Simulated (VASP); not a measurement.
# NaCl (Fm-3m) in VASP: elastic constants with LDA

Aim: the elastic constants of NaCl with LDA.

Everything below comes from runs of VASP 6.6.1. Logs are shortened: lines on timing, memory, paths and dates and some standing lists are left out, and cuts for length are marked.

**1. The cell of the first run**

It takes space group Fm-3m (No. 225, cubic). The conventional cell has a = 5.203 Å, b = 5.203 Å, c = 5.203 Å, α = 90.00°, β = 90.00°, γ = 90.00°. Within 3.4 Å of Na (site symmetry m-3m) lie 6 Cl at 2.60 Å. Cl (site symmetry m-3m) has 6 Na at 2.60 Å within 3.4 Å.

**2. Elastic constants, LDA**

Contents of INCAR:

```
SYSTEM = NaCl
PREC     = Accurate       ! precision mode
ENCUT    = 600            ! plane-wave cutoff, eV
EDIFF    = 1E-8           ! SCF threshold, eV
ISMEAR   = 0              ! smearing method
SIGMA    = 0.01           ! smearing width, eV
LREAL    = .False.        ! projectors in reciprocal space
LASPH    = .True.         ! aspherical terms in the spheres
NELM     = 80             ! most SCF steps
ALGO     = Normal         ! electronic algorithm
ISIF     = 3              ! what is computed and relaxed
LWAVE    = .False.        ! write WAVECAR
LCHARG   = .False.        ! write CHGCAR
IBRION   = 6              ! ionic algorithm
NFREE    = 2            
POTIM    = 0.015          ! step
NSW      = 1              ! ionic steps
```

Contents of KPOINTS:

```
Automatic mesh
0
Gamma
  8 8 8
  0 0 0
```

Contents of POSCAR:

```
NaCl
1.0
    0.0000000000      2.6017346137      2.6017346137
    2.6017346137      0.0000000000      2.6017346137
    2.6017346137      2.6017346137      0.0000000000
Na Cl
1 1
Direct
    0.0000000000      0.0000000000      0.0000000000
    0.5000000000      0.5000000000      0.5000000000
```

Potentials or basis: VASP PAW LDA potentials, release 64 (Na_pv, Cl).

The run is started by

```bash
$ cat potpaw_LDA.64/Na_pv/POTCAR potpaw_LDA.64/Cl/POTCAR > POTCAR
$ mpirun -np 1 vasp_std > vasp.out
```

OUTCAR:

```text
SYSTEM = NaCl
   PREC = Accurate
   ENCUT = 600
   EDIFF = 1E-8
   ISMEAR = 0
   LREAL = .False.
   LASPH = .True.
   NELM = 80
   ISIF = 3
   IBRION = 6
   NFREE = 2
   POTIM = 0.015
   NSW = 1

 ion  position               nearest neighbor table
   1  0.000  0.000  0.000-   2 2.60   2 2.60   2 2.60   2 2.60   2 2.60   2 2.60
   2  0.500  0.500  0.500-   1 2.60   1 2.60   1 2.60   1 2.60   1 2.60   1 2.60

  LATTYP: Found a face centered cubic cell.
 ALAT       =     5.2034692274

  Lattice vectors:

 A1 = (   0.0000000000,   2.6017346137,   2.6017346137)
 A2 = (   2.6017346137,   0.0000000000,   2.6017346137)
 A3 = (   2.6017346137,   2.6017346137,   0.0000000000)

Analysis of symmetry for initial positions (statically):
=====================================================================
 Subroutine PRICEL returns:
 Original cell was already a primitive cell.

 Routine SETGRP: Setting up the symmetry group for a
 face centered cubic supercell.

 Subroutine GETGRP returns: Found 48 space group operations
 (whereof 48 operations were pure point group operations)
 out of a pool of 48 trial point group operations.

The static configuration has the point symmetry O_h .

Analysis of symmetry for dynamics (positions and initial velocities):
=====================================================================
 Subroutine PRICEL returns:
 Original cell was already a primitive cell.

 Routine SETGRP: Setting up the symmetry group for a
 face centered cubic supercell.

 Subroutine GETGRP returns: Found 48 space group operations
 (whereof 48 operations were pure point group operations)
 out of a pool of 48 trial point group operations.

The dynamic configuration has the point symmetry O_h .

 Subroutine INISYM returns: Found 48 space group operations
 (whereof 48 operations are pure point group operations),
 and found     1 'primitive' translations

----------------------------------------------------------------------------------------

                                     Primitive cell

  volume of cell :      35.2224

  direct lattice vectors                    reciprocal lattice vectors
     0.000000000  2.601734614  2.601734614    -0.192179478  0.192179478  0.192179478
     2.601734614  0.000000000  2.601734614     0.192179478 -0.192179478  0.192179478
     2.601734614  2.601734614  0.000000000     0.192179478  0.192179478 -0.192179478

  length of vectors
     3.679408376  3.679408376  3.679408376     0.332864620  0.332864620  0.332864620

  position of ions in fractional coordinates (direct lattice)
     0.000000000  0.000000000  0.000000000
     0.500000000  0.500000000  0.500000000

  ion indices of the primitive-cell ions
   primitive index   ion index
                 1           1
                 2           2

----------------------------------------------------------------------------------------

 KPOINTS: Automatic mesh

Automatic generation of k-mesh.
 Grid dimensions read from file:
 generate k-points for:    8    8    8

 Generating k-lattice:

  Cartesian coordinates                     Fractional coordinates (reciprocal lattice)
    -0.024022435  0.024022435  0.024022435     0.125000000  0.000000000  0.000000000
     0.024022435 -0.024022435  0.024022435     0.000000000  0.125000000  0.000000000
     0.024022435  0.024022435 -0.024022435     0.000000000  0.000000000  0.125000000
[... 112 lines left out ...]
  Direction    XX          YY          ZZ          XY          YZ          ZX
  --------------------------------------------------------------------------------------
  -------------------------------------------------------------------------------------
  Total        1.4835289      1.4835289      1.4835289     -0.0000000      0.0000000      0.0000000
  in kB       67.4819472     67.4819472     67.4819472     -0.0000000      0.0000000      0.0000000
  external PRESSURE =      67.4819472 kB  Pullay stress =       0.0000000 kB
[... 89 lines left out ...]
  FREE ENERGIE OF THE ION-ELECTRON SYSTEM (eV)
  ---------------------------------------------------
  free  energy   TOTEN  =        -7.2604476806 eV

  energy  without entropy=       -7.2604476806  energy(sigma->0) =       -7.26044768

[... ionic steps 4 to 14 ...]

--------------------------------------- Ionic step       15  -------------------------------------------

 number of electron      13.9999998 magnetization

------------------------ aborting loop because EDIFF is reached ----------------------------------------
[... 67 lines left out ...]
--------------------------------------- Ionic step       17  -------------------------------------------

 number of electron      13.9999994 magnetization

 Free energy of the ion-electron system (eV)
  ---------------------------------------------------
  ext. energy  EPLUGINS =         0.00000000
  ---------------------------------------------------
  free energy    TOTEN  =        -7.28598083 eV

  energy without entropy =       -7.28598083  energy(sigma->0) =       -7.28598083

 E-fermi :   0.7728     XC(G=0):  -9.8090

 val. band max:        0.7269611495   @ k =   0.0000   0.0000   0.0000
 cond. band min:       6.5234659083   @ k =   0.0000   0.0000   0.0000
 fundamental gap:      5.7965047589
 Fermi energy:         0.7727858227

 k-point     1 :       0.0000    0.0000    0.0000
  band No.  band energies     occupation
      1     -19.7605      2.00000
      2     -19.7604      2.00000
      3     -19.7604      2.00000
      4     -12.5639      2.00000
      5       0.7269      2.00000
      6       0.7270      2.00000
      7       0.7270      2.00000
      8       6.5235      0.00000
      9      11.7173      0.00000
     10      11.7173      0.00000
     11      11.7173      0.00000
[... 309 lines left out ...]
 k-point    24 :      -0.3750    0.2500    0.1250
  band No.  band energies     occupation
      1     -19.8352      2.00000
      2     -19.7840      2.00000
      3     -19.7725      2.00000
      4     -11.7998      2.00000
      5      -1.7785      2.00000
      6      -0.4817      2.00000
      7       0.0566      2.00000
      8       9.2882      0.00000
      9      10.7026      0.00000
     10      11.8881      0.00000
     11      13.0208      0.00000

 [... further k-points ...]

------------------------ aborting loop because EDIFF is reached ----------------------------------------

  FORCE on cell =-STRESS in cart. coord.  units (eV):
  Direction    XX          YY          ZZ          XY          YZ          ZX
  --------------------------------------------------------------------------------------
  -------------------------------------------------------------------------------------
  Total        1.4890416      1.4837522      1.4837522      0.0000000     -0.0000000      0.0000000
  in kB       67.7327082     67.4921040     67.4921040      0.0000000     -0.0000000      0.0000000
  external PRESSURE =      67.5723054 kB  Pullay stress =       0.0000000 kB
[... 17 lines left out ...]
  FREE ENERGIE OF THE ION-ELECTRON SYSTEM (eV)
  ---------------------------------------------------
  free  energy   TOTEN  =        -7.2859808267 eV

  energy  without entropy=       -7.2859808267  energy(sigma->0) =       -7.28598083

 INTERNAL STRAIN TENSORS FROM STRAINED CELLS
 ============================================

 INTERNAL STRAIN TENSOR FOR ION    1 for displacements in x,y,z  (eV/Angst):
          X           Y           Z          XY          YZ          ZX
  --------------------------------------------------------------------------------
  x    -0.00000    -0.00000     0.00000     0.00000    -0.00000     0.00000
  y    -0.00000    -0.00000     0.00000    -0.00000    -0.00000     0.00000
  z     0.00000     0.00000    -0.00000     0.00000     0.00000     0.00000

 INTERNAL STRAIN TENSORS FROM DISPLACED ATOMS
 ============================================

 INTERNAL STRAIN TENSOR FOR ION    1 for displacements in x,y,z  (eV/Angst):
          X           Y           Z          XY          YZ          ZX
  --------------------------------------------------------------------------------
  x     0.00000     0.00000     0.00000     0.00000     0.00000     0.00000
  y     0.00000     0.00000     0.00000     0.00000     0.00000     0.00000
  z     0.00000     0.00000     0.00000     0.00000     0.00000     0.00000

 INTERNAL STRAIN TENSOR FOR ION    2 for displacements in x,y,z  (eV/Angst):
          X           Y           Z          XY          YZ          ZX
  --------------------------------------------------------------------------------
  x     0.00000     0.00000     0.00000     0.00000     0.00000     0.00000
  y     0.00000     0.00000     0.00000     0.00000     0.00000     0.00000
  z     0.00000     0.00000     0.00000     0.00000     0.00000     0.00000

 Eigenvectors and eigenvalues of the dynamical matrix
 ----------------------------------------------------

   1 f  =    7.781647 THz    48.893531 2PiTHz  259.567809 cm-1    32.182292 meV
             X         Y         Z           dx          dy          dz
      0.000000  0.000000  0.000000     0.000000    0.778526    0.000000
      2.601735  2.601735  2.601735     0.000000   -0.627612    0.000000
[... 21 lines left out ...]
   6 f/i=    0.004157 THz     0.026118 2PiTHz    0.138657 cm-1     0.017191 meV
             X         Y         Z           dx          dy          dz
      0.000000  0.000000  0.000000     0.000000    0.000000   -0.627612
      2.601735  2.601735  2.601735     0.000000    0.000000   -0.778526

--------------------------------------------------------------------------------------------------------

 ELASTIC MODULI CONTR FROM IONIC RELAXATION (kBar)
 Direction    XX          YY          ZZ          XY          YZ          ZX
 --------------------------------------------------------------------------------
 XX           0.0000      0.0000      0.0000      0.0000      0.0000      0.0000
 YY           0.0000      0.0000      0.0000      0.0000      0.0000      0.0000
 ZZ           0.0000      0.0000      0.0000      0.0000      0.0000      0.0000
 XY           0.0000      0.0000      0.0000      0.0000      0.0000      0.0000
 YZ           0.0000      0.0000      0.0000      0.0000      0.0000      0.0000
 ZX           0.0000      0.0000      0.0000      0.0000      0.0000      0.0000
 --------------------------------------------------------------------------------

 TOTAL ELASTIC MODULI (kBar)
 Direction    XX          YY          ZZ          XY          YZ          ZX
 --------------------------------------------------------------------------------
 XX        1334.9889    159.9898    159.9898     -0.0000     -0.0000      0.0000
 YY         159.9898   1334.9889    159.9898     -0.0000     -0.0000      0.0000
 ZZ         159.9898    159.9898   1334.9889      0.0000      0.0000      0.0000
 XY          -0.0000     -0.0000      0.0000    131.9962      0.0000     -0.0000
 YZ          -0.0000     -0.0000      0.0000      0.0000    131.9962      0.0000
 ZX           0.0000      0.0000      0.0000     -0.0000      0.0000    131.9962
 --------------------------------------------------------------------------------
```

Wall time 9.2 min (1 thread of Intel Xeon Platinum 8259CL at 2.50GHz (Skylake/Cascade Lake), shared host); peak memory 0.24 GiB.

Results:

```
Elastic constants C11, C12, C44                         : 140, 23, 13 GPa
Voigt bulk modulus                                      : 62 GPa
Highest phonon frequency at Γ, LO-TO splitting left out : 260 cm⁻¹
```

Phonon frequencies in cm⁻¹ (negative: imaginary):
```tsv
q point	frequencies
(0.000, 0.000, 0.000)	0 0 0 260 260 260
```

Elastic tensor in Voigt notation (GPa, in the Cartesian axes of the cell as first typed):
```
140  23  23   0   0   0
 23 140  23   0   0   0
 23  23 140   0   0   0
  0   0   0  13   0   0
  0   0   0   0  13   0
  0   0   0   0   0  13
```

Clamped-ion elastic tensor (GPa):
```
140  23  23   0   0   0
 23 140  23   0   0   0
 23  23 140   0   0   0
  0   0   0  13   0   0
  0   0   0   0  13   0
  0   0   0   0   0  13
```

Pressure term: the cell is under a pressure of 6.7 GPa, the mean of the first three numbers on the first "in kB" line of OUTCAR. By convention, VASP's IBRION = 6 tables give the curvature of the energy in logarithmic strain, while the moduli and stability follow from the slopes of stress against strain. In a stressed cell the two differ by the pressure in the nine constants of the upper-left block (C11, C12, …, C33). So 6.7 GPa was added to those nine, and the others, such as C44, are unchanged. That makes C11 140 GPa in place of 133, and the Voigt bulk modulus 62 GPa in place of 55. The table in the OUTCAR excerpt is as VASP printed it.

Caveat: the cell is under stress, which shifts elastic constants.
